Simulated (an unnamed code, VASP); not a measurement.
# One calculation of Zn, two programs

INCAR

```
SYSTEM = Zn
PREC = Accurate ; ENCUT = 520
EDIFF = 1E-6 ; ISMEAR = 0
SIGMA = 0.15 ; LREAL = .False.
LASPH = .True. ; NELM = 80
ALGO = Fast ; ISIF = 2
LWAVE = .False. ; LCHARG = .False.
GGA = PE ; NBANDS = 19
```

KPOINTS

```
Automatic mesh
0
Gamma
  24 24 10
  0 0 0
```

The input POSCAR:

```
Zn
1.0
    2.5848541116      0.0000000000      0.0000000000
   -1.2924270558      2.2385493257      0.0000000000
    0.0000000000      0.0000000000      4.7982990000
Zn
2
Direct
    0.3333333333      0.6666666667      0.2500000000
    0.6666666667      0.3333333333      0.7500000000
```

Input for the unnamed code:

```yaml
crystal:
  lattice:
    - [2.5848541116, 0.0, 0.0]
    - [-1.2924270558, 2.2385493257, 0.0]
    - [0.0, 0.0, 4.798299]
  atoms:
    - { symbol: Zn, position: [0.3333333333, 0.6666666667, 0.25] }
    - { symbol: Zn, position: [0.6666666667, 0.3333333333, 0.75] }
basis:
  ecutwfc: 420
kpoints:
  mp_grid: { grid: [24, 24, 10] }
hamiltonian:
  xc: pbe
scf:
  occupations: { method: gaussian, width: 0.15 }
output:
  forces: true
  stress: true
  eigenvalues: true
```

Change from the starting cell: strain -0.030 along x and y, -0.030 along z, atoms carried along.

Alike in both runs: task single point; functional PBE; k mesh 24 × 24 × 10; occupations gaussian, width 0.15 eV; no spin polarisation.

|  | VASP | unnamed code |
| --- | --- | --- |
| version | VASP 6.6.1 | unnamed code |
| potentials or method | VASP PAW PBE potentials, release 64 (Zn) | scalar-relativistic, plane waves, PAW |
| plane-wave cutoff (eV) | 520 | 420 |
| valence electrons in the cell | 24 | 24 |

|  | VASP | unnamed code | unnamed code less VASP |
| --- | --- | --- | --- |
| gap on the k mesh at the Fermi level (eV) | none | none | - |
| pressure (GPa) | 9.1 | 8.1 | -1.01 |
| traceless stress, the component that is largest in VASP (GPa) | -0.80 | -0.63 | +0.164 |

A gap of «none» marks a metal or a gap that the smearing closes.

How long it took:

|  | unnamed code | VASP |
| --- | --- | --- |
| wall time | 8.2 s | not given |
| run on | 1 thread | 1 core |
| processor | Arm Neoverse V1 | Intel Xeon Platinum 8375C (Ice Lake) |
| launch command | `dft run input.yaml --threads 1 --pin off --max-ram 2560MiB --backend cpu --events-out ev --progress --plain --runs-dir out` | `mpirun -np 1 vasp_std > vasp.out` |

Each time is that of a single run on a shared host, so it is rough. A time includes anything else that the run computed. The unnamed code was a development build. These times show the scale of the cost.
